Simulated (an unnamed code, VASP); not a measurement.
CoSn3 in VASP and in the unnamed code

```
Sn Co
1.0
     4.49357    0.00000    0.00000
     0.00000    4.49357    0.00000
     0.00000    0.00000    4.49357
Sn Co
3 1
Direct
  0.00000 0.50000 0.50000
  0.50000 0.00000 0.50000
  0.50000 0.50000 0.00000
  0.00000 0.00000 0.00000
```

Alike in both runs: functional r2SCAN; k mesh 10 × 10 × 10; occupations gaussian, width 0.1 eV; collinear spin.

The unnamed code relaxed the structure, and its values are those at the end. VASP's run is a single point on that final structure, the one shown.

```csv
,VASP,unnamed code
version,VASP 6.6.1,unnamed code
potentials or method,"VASP PAW PBE potentials, release 64 (Sn_d, Co)","scalar-relativistic, plane waves, PAW"
plane-wave cutoff (eV),520,500
valence electrons in the cell,51,59
```

VASP gave:

```
gap on the k mesh at the Fermi level (eV)                     : none
pressure (GPa)                                                : -0.1
net moment per atom (μB)                                      : 0.48
size of the moment on the site where the two differ most (μB) : 2.00
```

Problem. Estimate the unnamed code's values.

Solution. gap on the k mesh at the Fermi level (eV): none; pressure (GPa): 0.0; net moment per atom (μB): 0.48; size of the moment on the site where the two differ most (μB): 2.05.

VASP's potentials were made for PBE, not for r2SCAN. Site moments also hang on the region over which each program counts them. A gap of «none» marks a metal or a gap that the smearing closes. VASP's potentials hold 51 valence electrons a cell and the unnamed code's 59, so a difference there can come from the potentials and not from the codes.

Run times:

|  | VASP | unnamed code |
| --- | --- | --- |
| wall time | not given | 7.2 min |
| run on | 1 core | 1 thread |
| processor | virtual AMD Turin | Intel Xeon at 2.5 GHz (Skylake/Cascade Lake) |
| launch command | `mpirun -np 1 vasp_std > vasp.out` | `dft run input.yaml --threads 1 --pin off --max-ram 2560MiB --backend cpu --events-out ev --progress --plain --runs-dir out` |

Each time is that of a single run on a shared host, so it is rough. The unnamed code's time covers its whole relaxation, of 3 steps. The unnamed code was a development build. These times show the scale of the cost.
